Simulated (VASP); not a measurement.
# ScInF6 (Fm-3m) in VASP: notebook

ScInF6 is run at these levels: PBE; tasks: single point, relaxation of cell and atoms.

Everything below comes from runs of VASP 6.6.1. Logs are shortened: lines on timing, memory, paths and dates and some standing lists are left out, and cuts for length are marked.

**1. The cell of the first run**

The structure is cubic, space group Fm-3m (No. 225). Conventional cell: a = 8.250 Å, b = 8.250 Å, c = 8.250 Å, α = 90.00°, β = 90.00°, γ = 90.00°. Sc (site symmetry m-3m) has 6 F at 2.03 Å within 2.7 Å. In (site symmetry m-3m) has 6 F at 2.10 Å within 2.8 Å. Within 2.7 Å of F (site symmetry 4mm) lie 1 Sc at 2.03 Å and 1 In at 2.10 Å.

The cell was generated, and may not be a known phase.

**2. Single point, PBE**

File INCAR:

```
PREC = Accurate ; ENCUT = 520
EDIFF = 1E-6 ; ISMEAR = 0
SIGMA = 0.02 ; LREAL = False
LASPH = True ; NELM = 100
ALGO = Normal ; ISIF = 2
LWAVE = False ; LCHARG = False
GGA = PE ; NBANDS = 43
```

File KPOINTS:

```
Automatic mesh
0
Gamma
  6 6 6
```

File POSCAR:

```
ScInF6
1.0
    0.0000000000      4.1250198071      4.1250198071
    4.1250198071      0.0000000000      4.1250198071
    4.1250198071      4.1250198071      0.0000000000
Sc In F
1 1 6
Direct
    0.5000000000      0.5000000000      0.5000000000
    0.0000000000      0.0000000000      0.0000000000
    0.7457957339      0.2542042661      0.2542042661
    0.2542042661      0.7457957339      0.7457957339
    0.2542042661      0.7457957339      0.2542042661
    0.7457957339      0.2542042661      0.7457957339
    0.2542042661      0.2542042661      0.7457957339
    0.7457957339      0.7457957339      0.2542042661
```

Potentials or basis: VASP PAW PBE potentials, release 64 (Sc_sv, In_d, F).

Run with:

```sh
$ cat potpaw_PBE.64/Sc_sv/POTCAR potpaw_PBE.64/In_d/POTCAR potpaw_PBE.64/F/POTCAR > POTCAR
$ mpirun -np 1 vasp_std > vasp.out
```

OUTCAR:

```text
PREC = Accurate
   ENCUT = 520
   EDIFF = 1E-6
   ISMEAR = 0
   LREAL = False
   LASPH = True
   NELM = 100
   ISIF = 2
   GGA = PE

 ion  position               nearest neighbor table
   1  0.500  0.500  0.500-   3 2.03   4 2.03   5 2.03   6 2.03   7 2.03   8 2.03
   2  0.000  0.000  0.000-   3 2.10   4 2.10   5 2.10   6 2.10   7 2.10   8 2.10
   3  0.746  0.254  0.254-   1 2.03   2 2.10
   4  0.254  0.746  0.746-   1 2.03   2 2.10
   5  0.254  0.746  0.254-   1 2.03   2 2.10
   6  0.746  0.254  0.746-   1 2.03   2 2.10
   7  0.254  0.254  0.746-   1 2.03   2 2.10
   8  0.746  0.746  0.254-   1 2.03   2 2.10

  LATTYP: Found a face centered cubic cell.
 ALAT       =     8.2500396142

  Lattice vectors:

 A1 = (   0.0000000000,   4.1250198071,   4.1250198071)
 A2 = (   4.1250198071,   0.0000000000,   4.1250198071)
 A3 = (   4.1250198071,   4.1250198071,   0.0000000000)

Analysis of symmetry for initial positions (statically):
=====================================================================
 Subroutine PRICEL returns:
 Original cell was already a primitive cell.

 Routine SETGRP: Setting up the symmetry group for a
 face centered cubic supercell.

 Subroutine GETGRP returns: Found 48 space group operations
 (whereof 48 operations were pure point group operations)
 out of a pool of 48 trial point group operations.

The static configuration has the point symmetry O_h .

Analysis of symmetry for dynamics (positions and initial velocities):
=====================================================================
 Subroutine PRICEL returns:
 Original cell was already a primitive cell.

 Routine SETGRP: Setting up the symmetry group for a
 face centered cubic supercell.

 Subroutine GETGRP returns: Found 48 space group operations
 (whereof 48 operations were pure point group operations)
 out of a pool of 48 trial point group operations.

The dynamic configuration has the point symmetry O_h .

 Subroutine INISYM returns: Found 48 space group operations
 (whereof 48 operations are pure point group operations),
 and found     1 'primitive' translations

----------------------------------------------------------------------------------------

[... 96 lines left out ...]
   LREAL  =      F    real-space projection
   EDIFFG = 0.1E-04   stopping-criterion for IOM
   NSW    =      0    number of steps for IOM
   IBRION =     -1    ionic relax: 0-MD 1-quasi-New 2-CG
   NFREE  =      0    steps in history (QN), initial steepest desc. (CG)
   ISIF   =      2    stress and relaxation
   ISYM   =      2    0-nonsym 1-usesym 2-fastsym
   POTIM  = 0.5000    time-step for ionic-motion
   TEBEG  =    0.0;   TEEND  =   0.0 temperature during run
   PSTRESS=    0.0 pullay stress
   NELECT =      66.0000    total number of electrons
   NUPDOWN=      -1.0000    fix difference up-down
   EMIN   =  10.00;   EMAX   =-10.00  energy-range for DOS
   EFERMI =   0.00;   METHOD = LEGACY
   ISMEAR =     0;   SIGMA  =   0.02  broadening in eV -4-tet -1-fermi 0-gaus
   EFERMI_NEDOS =   21; number of points for ismear=-14 and -15
   IALGO  =     38    algorithm
   IMIX   =      4    mixing-type and parameters
     AMIX     =   0.40;   BMIX     =  1.00
     AMIX_MAG =   1.60;   BMIX_MAG =  1.00
  volume/ion in A,a.u.               =      17.55       118.42
  Fermi-wavevector in a.u.,A,eV,Ry     =   1.272976  2.405575 22.047793  1.620467
  Thomas-Fermi vector in A             =   2.405825
   LORBIT       =      0    0 simple, 1 ext, 2 COOP (PROOUT), +10 PAW based schemes
   GGA     = PE    functional components
   LHFCALC =     F    Hartree Fock is set to
   AEXX    =    0.0000 exact exchange contribution
   IVDW    =     0    specifies the selected vdW correction
   LEPSILON=     F    determine dielectric tensor
   LRPA    =     F    only Hartree local field effects (RPA)
 non-spin polarized calculation
 Gauss-broadening in eV      SIGMA  =   0.02
  energy-cutoff  :      520.00
  volume of cell :      140.38
 maximum number of plane-waves:      3812
 NGX is ok and might be reduce to    48

 number of electron      65.9999975 magnetization

 Free energy of the ion-electron system (eV)
  ---------------------------------------------------
  ext. energy  EPLUGINS =         0.00000000
  ---------------------------------------------------
  free energy    TOTEN  =       -45.53905543 eV

  energy without entropy =      -45.53905543  energy(sigma->0) =      -45.53905543

 E-fermi :  -3.0086     XC(G=0):  -7.9870

 val. band max:       -3.1173488630   @ k =   0.0000   0.0000   0.0000
 cond. band min:       2.6102872325   @ k =   0.0000   0.0000   0.0000
 fundamental gap:      5.7276360954
 Fermi energy:        -3.0086477322

 k-point     1 :       0.0000    0.0000    0.0000
  band No.  band energies     occupation
      1     -49.3102      2.00000
      2     -28.1340      2.00000
      3     -28.1340      2.00000
      4     -28.1340      2.00000
      5     -23.2214      2.00000
      6     -22.9170      2.00000
[... 725 lines left out ...]
     42       7.9020      0.00000
     43       9.7354      0.00000

------------------------ aborting loop because EDIFF is reached ----------------------------------------

  FORCE on cell =-STRESS in cart. coord.  units (eV):
  Direction    XX          YY          ZZ          XY          YZ          ZX
  --------------------------------------------------------------------------------------
  -------------------------------------------------------------------------------------
  Total        0.3388130      0.3388130      0.3388130      0.0000000      0.0000000      0.0000000
  in kB        3.8668969      3.8668969      3.8668969      0.0000000      0.0000000      0.0000000
  external PRESSURE =       3.8668969 kB  Pullay stress =       0.0000000 kB

 VOLUME and BASIS-vectors are now :
 -----------------------------------------------------------------------------
  energy-cutoff  :      520.00
  volume of cell :      140.38
      direct lattice vectors                 reciprocal lattice vectors
     0.000000000  4.125019807  4.125019807    -0.121211539  0.121211539  0.121211539
     4.125019807  0.000000000  4.125019807     0.121211539 -0.121211539  0.121211539
     4.125019807  4.125019807  0.000000000     0.121211539  0.121211539 -0.121211539

 POSITION                                       TOTAL-FORCE (eV/Angst)
 -----------------------------------------------------------------------------------
      4.12502      4.12502      4.12502         0.000000      0.000000     -0.000000
      0.00000      0.00000      0.00000         0.000000      0.000000      0.000000
      2.09720      4.12502      4.12502        -0.025745      0.000000      0.000000
      6.15284      4.12502      4.12502         0.025745      0.000000      0.000000
      4.12502      2.09720      4.12502         0.000000     -0.025745      0.000000
      4.12502      6.15284      4.12502         0.000000      0.025745      0.000000
      4.12502      4.12502      2.09720         0.000000      0.000000     -0.025745
      4.12502      4.12502      6.15284         0.000000      0.000000      0.025745
 -----------------------------------------------------------------------------------
    total drift:                                0.000000      0.000000      0.000000

  FREE ENERGIE OF THE ION-ELECTRON SYSTEM (eV)
  ---------------------------------------------------
  free  energy   TOTEN  =       -45.5390554285 eV

  energy  without entropy=      -45.5390554285  energy(sigma->0) =      -45.53905543
```

OSZICAR:

```text
N       E                     dE             d eps       ncg     rms          rms(c)
DAV:   1     0.108824645045E+04    0.10882E+04   -0.31727E+04  1379   0.168E+03
DAV:   2     0.110228579543E+03   -0.97802E+03   -0.93534E+03  1644   0.532E+02
DAV:   3    -0.435670689967E+02   -0.15380E+03   -0.14955E+03  1630   0.233E+02
DAV:   4    -0.525843203263E+02   -0.90173E+01   -0.89734E+01  2056   0.658E+01
DAV:   5    -0.527695059852E+02   -0.18519E+00   -0.18495E+00  1904   0.890E+00    0.192E+01
DAV:   6    -0.456038490832E+02    0.71657E+01   -0.23737E+01  2098   0.540E+01    0.102E+01
DAV:   7    -0.456020167851E+02    0.18323E-02   -0.21418E+00  1852   0.795E+00    0.454E+00
DAV:   8    -0.455443450628E+02    0.57672E-01   -0.22491E-01  1992   0.349E+00    0.157E+00
DAV:   9    -0.455382957812E+02    0.60493E-02   -0.35769E-02  2156   0.259E+00    0.317E-01
DAV:  10    -0.455396851827E+02   -0.13894E-02   -0.13610E-02  1886   0.137E+00    0.238E-01
DAV:  11    -0.455391119341E+02    0.57325E-03   -0.15000E-03  1920   0.439E-01    0.159E-01
DAV:  12    -0.455391089298E+02    0.30043E-05   -0.75319E-04  1890   0.240E-01    0.686E-02
DAV:  13    -0.455390562324E+02    0.52697E-04   -0.30468E-04  1842   0.130E-01    0.142E-02
DAV:  14    -0.455390554285E+02    0.80382E-06   -0.95269E-06  1884   0.242E-02
   1 F= -.45539055E+02 E0= -.45539055E+02  d E =-.614838E-16
```

Run time: 53 s. Hardware: 1 thread of Intel Xeon 6975P-C (Granite Rapids), shared host; peak memory 0.35 GiB.

Results:

```
Free energy            : -45.5391 eV
Pressure               : 0.4 GPa
Largest force          : 0.026 eV/Å
Band gap on the k mesh : 5.73 eV
```

Forces on the atoms (eV/Å):
```
Sc   0.000  0.000  0.000
In   0.000  0.000  0.000
F   -0.026  0.000  0.000
F    0.026  0.000  0.000
F    0.000 -0.026  0.000
F    0.000  0.026  0.000
F    0.000  0.000 -0.026
F    0.000  0.000  0.026
```

Levels at points of the mesh, in eV from the valence-band top:
| k point | band 29 | band 30 | band 31 | band 32 | band 33 | band 34 | band 35 | band 36 | band 37 | band 38 |
| --- | --- | --- | --- | --- | --- | --- | --- | --- | --- | --- |
| (0.00, 0.00, 0.00) | -0.51 | -0.51 | 0.00 | 0.00 | 0.00 | 5.73 | 6.88 | 6.88 | 6.88 | 9.07 |
| (0.50, 0.00, 0.00) | -0.37 | -0.30 | -0.30 | -0.28 | -0.24 | 6.83 | 6.85 | 6.91 | 6.91 | 8.61 |
| (0.50, 0.50, 0.00) | -0.53 | -0.53 | -0.51 | -0.51 | 0.00 | 5.82 | 6.89 | 6.97 | 6.97 | 9.08 |

Caveat: spin-orbit coupling is left out, which moves the levels of the heavy elements.

**3. Relaxation of cell and atoms, PBE**

File INCAR:

```
SYSTEM = ScInF6
ALGO = Normal ; EDIFF = 1E-7
EDIFFG = -0.01 ; ENCUT = 600
GGA = PE ; IBRION = 2
ISIF = 3 ; ISMEAR = 0
LASPH = .TRUE. ; LCHARG = .FALSE.
LREAL = .FALSE. ; LWAVE = .FALSE.
NELM = 100 ; NSW = 100
PREC = Accurate ; SIGMA = 0.02
```

File KPOINTS:

```
k-points
0
G
  6 6 6
  0 0 0
```

File POSCAR:

```
ScInF6
1.0
    0.0000000000      4.1234476504      4.1234476504
    4.1234476504      0.0000000000      4.1234476504
    4.1234476504      4.1234476504      0.0000000000
Sc In F
1 1 6
Direct
    0.5000000000      0.5000000000      0.5000000000
    0.0000000000      0.0000000000      0.0000000000
    0.7458036419      0.2541963581      0.2541963581
    0.2541963581      0.7458036419      0.7458036419
    0.2541963581      0.7458036419      0.2541963581
    0.7458036419      0.2541963581      0.7458036419
    0.2541963581      0.2541963581      0.7458036419
    0.7458036419      0.7458036419      0.2541963581
```

Potentials or basis: VASP PAW PBE potentials, release 64 (Sc_sv, In_d, F).

Run with:

```sh
$ cat potpaw_PBE.64/Sc_sv/POTCAR potpaw_PBE.64/In_d/POTCAR potpaw_PBE.64/F/POTCAR > POTCAR
$ mpirun -np 1 vasp_std > vasp.out
```

Run time: 2 min. Hardware: 1 thread of Intel Xeon 6975P-C (Granite Rapids), shared host; peak memory 0.39 GiB.

The run converged. Its results:

| Quantity | Value |
| --- | --- |
| Free energy | -45.5506 eV |
| Relaxed volume | 17.61 Å³/atom |
| Relaxed cell | a = 5.840 Å, b = 5.840 Å, c = 5.840 Å, α = 60.00°, β = 60.00°, γ = 60.00° |
| Space group after relaxing (to 0.1 Å) | Fm-3m (No. 225) |
| Energy gained by relaxing | 0.1 meV/atom |
| Ionic steps | 3 |
| Pressure after relaxing | 0.0 GPa |
| Band gap on the k mesh | 5.71 eV |

Forces in eV/Å, atoms in the order of the input:
```
Sc   0.000  0.000  0.000
In   0.000  0.000  0.000
F   -0.002  0.000  0.000
F    0.002  0.000  0.000
F    0.000 -0.002  0.000
F    0.000  0.002  0.000
F    0.000  0.000 -0.002
F    0.000  0.000  0.002
```

Step by step:
```
step  energy change (eV)  largest force (eV/Å)  pressure (GPa)  volume (Å³)
   1              0.0000                0.0240            0.38       140.22
   2             -0.0007                0.0064           -0.14       141.08
   3             -0.0008                0.0021           -0.01       140.84
```

Final structure:
```yaml
crystal:
  lattice:
    - [0.00000, 4.12956, 4.12956]
    - [4.12956, 0.00000, 4.12956]
    - [4.12956, 4.12956, 0.00000]
  atoms:
    - { symbol: Sc, position: [0.50000, 0.50000, 0.50000] }
    - { symbol: In, position: [0.00000, 0.00000, 0.00000] }
    - { symbol: F, position: [0.74591, 0.25409, 0.25409] }
    - { symbol: F, position: [0.25409, 0.74591, 0.74591] }
    - { symbol: F, position: [0.25409, 0.74591, 0.25409] }
    - { symbol: F, position: [0.74591, 0.25409, 0.74591] }
    - { symbol: F, position: [0.25409, 0.25409, 0.74591] }
    - { symbol: F, position: [0.74591, 0.74591, 0.25409] }
```

Levels at points of the mesh, in eV from the valence-band top:
| k point | band 30 | band 31 | band 32 | band 33 | band 34 | band 35 | band 36 | band 37 |
| --- | --- | --- | --- | --- | --- | --- | --- | --- |
| (0.00, 0.00, 0.00) | -0.51 | 0.00 | 0.00 | 0.00 | 5.71 | 6.85 | 6.85 | 6.85 |
| (0.50, 0.00, 0.00) | -0.30 | -0.30 | -0.28 | -0.24 | 6.80 | 6.82 | 6.87 | 6.87 |
| (0.50, 0.50, 0.00) | -0.53 | -0.51 | -0.51 | 0.00 | 5.79 | 6.86 | 6.93 | 6.93 |

Caveat: spin-orbit coupling is left out, which moves the levels of the heavy elements. A k mesh can miss the band edges.
